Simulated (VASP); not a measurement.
# GaN (v_r1.b) in VASP: single point with PBEsol+D4

Aim: the single point of GaN (v_r1.b) with PBEsol+D4.

All numbers are computed with VASP 6.6.1; they aren't measurements. Logs are shortened: lines on timing, memory, paths and dates and some standing lists are left out, and cuts for length are marked.

## Step 1: The cell of the first run

The cell holds a slab with vacuum, 2 atoms: a = 3.154 Å, b = 3.154 Å, c = 21.340 Å, α = 90.00°, β = 90.00°, γ = 120.00°.

## Step 2: Single point, PBEsol+D4

INCAR reads:

```
SYSTEM = GaN
PREC = Accurate
ENCUT = 520
EDIFF = 1E-6
ISMEAR = 0
SIGMA = 0.04
LREAL = .FALSE.
LASPH = .TRUE.
NELM = 120
ALGO = Normal
ISIF = 2
LWAVE = .FALSE.
LCHARG = .TRUE.
LDIPOL = .TRUE.
IDIPOL = 3
DIPOL = 0.5 0.5 0.643
GGA = PS
IVDW = 13
LELF = .TRUE.
LVHAR = .TRUE.
LVACPOTAV = .TRUE.
NBANDS = 16
GGA_COMPAT = .FALSE.
NELMDL = -8
```

KPOINTS reads:

```
Automatic mesh
0
G
  12 12 1
  0 0 0
```

POSCAR reads:

```
GaN
1.0
    3.1541831187      0.0000000000      0.0000000000
   -1.5770915594      2.7316027090      0.0000000000
    0.0000000000      0.0000000000     21.3400000000
Ga N
1 1
Direct
    0.0000000000      0.0000000000      0.6422540059
    0.3333333333      0.6666666667      0.6436913388
```

Potentials or basis: VASP PAW PBE potentials, release 64 (Ga_d, N).

Launch:

```console
$ cat potpaw_PBE.64/Ga_d/POTCAR potpaw_PBE.64/N/POTCAR > POTCAR
$ mpirun -np 1 vasp_std > vasp.out
```

OUTCAR:

```text
SYSTEM = GaN
   PREC = Accurate
   ENCUT = 520
   EDIFF = 1E-6
   ISMEAR = 0
   LREAL = .FALSE.
   LASPH = .TRUE.
   NELM = 120
   ISIF = 2
   GGA = PS
   IVDW = 13
   NELMDL = -8

 ion  position               nearest neighbor table
   1  0.000  0.000  0.642-   2 1.82   2 1.82   2 1.82
   2  0.333  0.667  0.644-   1 1.82   1 1.82   1 1.82

  LATTYP: Found a hexagonal cell.
 ALAT       =     3.1541831187
 C/A-ratio  =     6.7656186077

  Lattice vectors:

 A1 = (   3.1541831187,   0.0000000000,   0.0000000000)
 A2 = (  -1.5770915594,   2.7316027090,   0.0000000000)
 A3 = (   0.0000000000,   0.0000000000,  21.3400000000)

Analysis of symmetry for initial positions (statically):
=====================================================================
 Subroutine PRICEL returns:
 Original cell was already a primitive cell.

 Routine SETGRP: Setting up the symmetry group for a
 hexagonal supercell.

 Subroutine GETGRP returns: Found  6 space group operations
 (whereof  6 operations were pure point group operations)
 out of a pool of 24 trial point group operations.

The static configuration has the point symmetry C_3v.

Analysis of symmetry for dynamics (positions and initial velocities):
=====================================================================
 Subroutine PRICEL returns:
 Original cell was already a primitive cell.

 Routine SETGRP: Setting up the symmetry group for a
 hexagonal supercell.

 Subroutine GETGRP returns: Found  6 space group operations
 (whereof  6 operations were pure point group operations)
 out of a pool of 24 trial point group operations.

The dynamic configuration has the point symmetry C_3v.

 Subroutine INISYM returns: Found  6 space group operations
 (whereof  6 operations are pure point group operations),
 and found     1 'primitive' translations

----------------------------------------------------------------------------------------

                                     Primitive cell

  volume of cell :     183.8649

  direct lattice vectors                    reciprocal lattice vectors
     3.154183119  0.000000000  0.000000000     0.317039297  0.183042724  0.000000000
    -1.577091559  2.731602709  0.000000000     0.000000000  0.366085447  0.000000000
     0.000000000  0.000000000 21.340000000     0.000000000  0.000000000  0.046860356

  length of vectors
     3.154183119  3.154183119 21.340000000     0.366085447  0.366085447  0.046860356

  position of ions in fractional coordinates (direct lattice)
     0.000000000  0.000000000  0.642254006
     0.333333333  0.666666667  0.643691339

  ion indices of the primitive-cell ions
   primitive index   ion index
                 1           1
                 2           2

----------------------------------------------------------------------------------------

 KPOINTS: Automatic mesh

Automatic generation of k-mesh.
 Grid dimensions read from file:
 generate k-points for:   12   12    1

 Generating k-lattice:

  Cartesian coordinates                     Fractional coordinates (reciprocal lattice)
     0.026419941  0.015253560  0.000000000     0.083333333  0.000000000  0.000000000
     0.000000000  0.030507121  0.000000000     0.000000000  0.083333333  0.000000000
     0.000000000  0.000000000  0.046860356     0.000000000  0.000000000  1.000000000

  Length of vectors
     0.030507121  0.030507121  0.046860356

  Shift w.r.t. Gamma in fractional coordinates (k-lattice)
     0.000000000  0.000000000  0.000000000

 Subroutine IBZKPT returns following result:
 ===========================================

 Found     19 irreducible k-points:

 Following reciprocal coordinates:
            Coordinates               Weight
  0.000000  0.000000  0.000000      1.000000
  0.083333 -0.000000  0.000000      6.000000
  0.166667 -0.000000  0.000000      6.000000
  0.250000 -0.000000  0.000000      6.000000
  0.333333 -0.000000  0.000000      6.000000
  0.416667 -0.000000  0.000000      6.000000
[... 11 lines left out ...]
  0.333333  0.250000  0.000000     12.000000
  0.333333  0.333333  0.000000      2.000000
   k-points           NKPTS =     19   k-points in BZ     NKDIM =     19   number of bands    NBANDS=     16
   number of dos      NEDOS =    301   number of ions     NIONS =      2
   total plane-waves  NPLWV =  92160
   dimension x,y,z NGX =    24 NGY =   24 NGZ =  160
   dimension x,y,z NGXF=    48 NGYF=   48 NGZF=  320
   ions per type =               1   1
   NGX,Y,Z   is equivalent  to a cutoff of  12.65, 12.65, 12.46 a.u.
   NGXF,Y,Z  is equivalent  to a cutoff of  25.30, 25.30, 24.93 a.u.
 SYSTEM =  GaN
   PREC   = accura    normal or accurate (medium, high low for compatibility)
   ISTART =      0    job   : 0-new  1-cont  2-samecut
   ICHARG =      2    charge: 1-file 2-atom 10-const
   ISPIN  =      1    spin polarized calculation?
   LNONCOLLINEAR =      F non collinear calculations
   LSORBIT =      F    spin-orbit coupling
   LASPH  =      T    aspherical Exc in radial PAW
   ENCUT  =  520.0 eV  38.22 Ry    6.18 a.u.   5.86  5.86 39.68*2*pi/ulx,y,z
   NELM   =    120;   NELMIN=  2; NELMDL= -8     # of ELM steps
   EDIFF  = 0.1E-05   stopping-criterion for ELM
   LREAL  =      F    real-space projection
   EDIFFG = 0.1E-04   stopping-criterion for IOM
   NSW    =      0    number of steps for IOM
   IBRION =     -1    ionic relax: 0-MD 1-quasi-New 2-CG
   NFREE  =      0    steps in history (QN), initial steepest desc. (CG)
   ISIF   =      2    stress and relaxation
   ISYM   =      2    0-nonsym 1-usesym 2-fastsym
   POTIM  = 0.5000    time-step for ionic-motion
   TEBEG  =    0.0;   TEEND  =   0.0 temperature during run
   PSTRESS=    0.0 pullay stress
   NELECT =      18.0000    total number of electrons
   NUPDOWN=      -1.0000    fix difference up-down
   EMIN   =  10.00;   EMAX   =-10.00  energy-range for DOS
   EFERMI =   0.00;   METHOD = LEGACY
   ISMEAR =     0;   SIGMA  =   0.04  broadening in eV -4-tet -1-fermi 0-gaus
   EFERMI_NEDOS =   21; number of points for ismear=-14 and -15
   IALGO  =     38    algorithm
   IMIX   =      4    mixing-type and parameters
     AMIX     =   0.40;   BMIX     =  1.00
     AMIX_MAG =   1.60;   BMIX_MAG =  1.00
  volume/ion in A,a.u.               =      91.93       620.39
  Fermi-wavevector in a.u.,A,eV,Ry     =   0.754512  1.425821  7.745635  0.569288
  Thomas-Fermi vector in A             =   1.852196
   LORBIT       =      0    0 simple, 1 ext, 2 COOP (PROOUT), +10 PAW based schemes
   GGA     = PS    functional components
   LHFCALC =     F    Hartree Fock is set to
   AEXX    =    0.0000 exact exchange contribution
   IVDW    =    13    specifies the selected vdW correction
   LEPSILON=     F    determine dielectric tensor
   LRPA    =     F    only Hartree local field effects (RPA)
 non-spin polarized calculation
 Gauss-broadening in eV      SIGMA  =   0.04
  energy-cutoff  :      520.00
  volume of cell :      183.86
 maximum number of plane-waves:      4994
 NGX is ok and might be reduce to    24
   NGX = 11   NGY = 11   NGZ = 79

 dipolmoment           0.000000      0.000000     -0.000001 electrons x Angstroem

 number of electron      18.0000010 magnetization

 dipolmoment           0.000000      0.000000      0.008925 electrons x Angstroem

 Free energy of the ion-electron system (eV)
  ---------------------------------------------------
  ext. energy  EPLUGINS =         0.00000000
  ---------------------------------------------------
  free energy    TOTEN  =       -12.24603931 eV

  energy without entropy =      -12.24603931  energy(sigma->0) =      -12.24603931

 E-fermi :  -3.9100     XC(G=0):  -2.1005

 val. band max:       -4.1181998844   @ k =   0.3333   0.3333   0.0000
 cond. band min:      -1.6315088749   @ k =   0.0000   0.0000   0.0000
 fundamental gap:      2.4866910095
 Fermi energy:        -3.9100412819

 k-point     1 :       0.0000    0.0000    0.0000
  band No.  band energies     occupation
      1     -19.5884      2.00000
      2     -17.4085      2.00000
      3     -17.4085      2.00000
      4     -17.0782      2.00000
      5     -17.0782      2.00000
      6     -16.4317      2.00000
[... 8 lines left out ...]
     15       3.0410      0.00000
     16       3.3943      0.00000

 k-point     2 :       0.0833   -0.0000    0.0000
  band No.  band energies     occupation
      1     -19.5279      2.00000
      2     -17.4104      2.00000
      3     -17.3856      2.00000
      4     -17.0886      2.00000
      5     -17.0796      2.00000
      6     -16.3976      2.00000
[... 8 lines left out ...]
     15       3.2041      0.00000
     16       3.4659      0.00000

 k-point     3 :       0.1667   -0.0000    0.0000
  band No.  band energies     occupation
      1     -19.3660      2.00000
      2     -17.4075      2.00000
      3     -17.3218      2.00000
      4     -17.1167      2.00000
      5     -17.0836      2.00000
      6     -16.2892      2.00000
[... 8 lines left out ...]
     15       3.6474      0.00000
     16       3.6797      0.00000

 k-point     4 :       0.2500   -0.0000    0.0000
  band No.  band energies     occupation
      1     -19.1590      2.00000
      2     -17.3830      2.00000
      3     -17.2322      2.00000
      4     -17.1540      2.00000
      5     -17.0889      2.00000
      6     -16.0867      2.00000
[... 8 lines left out ...]
     15       4.0325      0.00000
     16       4.2132      0.00000
[... 229 lines left out ...]
 k-point    17 :       0.2500    0.2500    0.0000
  band No.  band energies     occupation
      1     -18.8096      2.00000
      2     -17.3427      2.00000
      3     -17.2028      2.00000
      4     -17.1241      2.00000
      5     -17.0606      2.00000
      6     -15.2208      2.00000
[... 8 lines left out ...]
     15       5.6760      0.00000
     16       5.7915      0.00000

 k-point    18 :       0.3333    0.2500    0.0000
  band No.  band energies     occupation
      1     -18.7566      2.00000
      2     -17.3259      2.00000
      3     -17.2073      2.00000
      4     -17.1339      2.00000
      5     -17.0481      2.00000
      6     -14.9371      2.00000
[... 8 lines left out ...]
     15       6.5833      0.00000
     16       6.6880      0.00000

 k-point    19 :       0.3333    0.3333    0.0000
  band No.  band energies     occupation
      1     -18.7343      2.00000
      2     -17.3266      2.00000
      3     -17.2043      2.00000
      4     -17.1422      2.00000
      5     -17.0484      2.00000
      6     -14.8180      2.00000
[... 8 lines left out ...]
     15       7.4085      0.00000
     16       7.7357      0.00000

------------------------ aborting loop because EDIFF is reached ----------------------------------------

  DFT-D4 for vdW energy calculation

  Edisp (eV):   -0.15441

  FORCE on cell =-STRESS in cart. coord.  units (eV):
  Direction    XX          YY          ZZ          XY          YZ          ZX
  --------------------------------------------------------------------------------------
  -------------------------------------------------------------------------------------
  Total       0.74480     0.74480    -0.01858    -0.00000     0.00000     0.00000
  in kB       6.49008     6.49008    -0.16189    -0.00000     0.00000     0.00000
  external pressure =        4.27 kB  Pullay stress =        0.00 kB

 VOLUME and BASIS-vectors are now :
 -----------------------------------------------------------------------------
  energy-cutoff  :      520.00
  volume of cell :      183.86
      direct lattice vectors                 reciprocal lattice vectors
     3.154183119  0.000000000  0.000000000     0.317039297  0.183042724  0.000000000
    -1.577091559  2.731602709  0.000000000     0.000000000  0.366085447  0.000000000
     0.000000000  0.000000000 21.340000000     0.000000000  0.000000000  0.046860356

 POSITION                                       TOTAL-FORCE (eV/Angst)
 -----------------------------------------------------------------------------------
      0.00000      0.00000     13.70570        -0.000000      0.000000      0.112796
     -0.00000      1.82107     13.73637         0.000000     -0.000000     -0.112796
 -----------------------------------------------------------------------------------
    total drift:                                0.000006     -0.000002      0.000008

  FREE ENERGIE OF THE ION-ELECTRON SYSTEM (eV)
  ---------------------------------------------------
  free  energy   TOTEN  =       -12.4004529589 eV

  energy  without entropy=      -12.4004529589  energy(sigma->0) =      -12.40045296

 vacuum level on the upper side and lower side of the slab         1.355         1.168
```

Wall time 90 s (1 thread of Intel Xeon 6975P-C, shared host); peak memory 0.31 GiB.

What came out:

```
Free energy                : -12.4005 eV
Largest force              : 0.113 eV/Å
Band gap on the k mesh     : 2.49 eV, indirect (least direct gap 2.67 eV)
Dispersion energy per atom : -0.077 eV
```

Forces in eV/Å, atoms in the order of the input:
```
Ga   0.000  0.000  0.113
N    0.000  0.000 -0.113
```

Levels at points of the mesh, in eV from the valence-band top:
```tsv
k point	band 7	band 8	band 9	band 10	band 11	band 12
(0.00, 0.00, 0.00)	-2.77	-0.18	-0.18	2.49	4.92	5.26
(0.50, 0.00, 0.00)	-6.26	-2.12	-0.37	4.83	5.57	8.51
```

Caveat: the PAW data sets were made with another functional, which shifts forces and pressure a little.
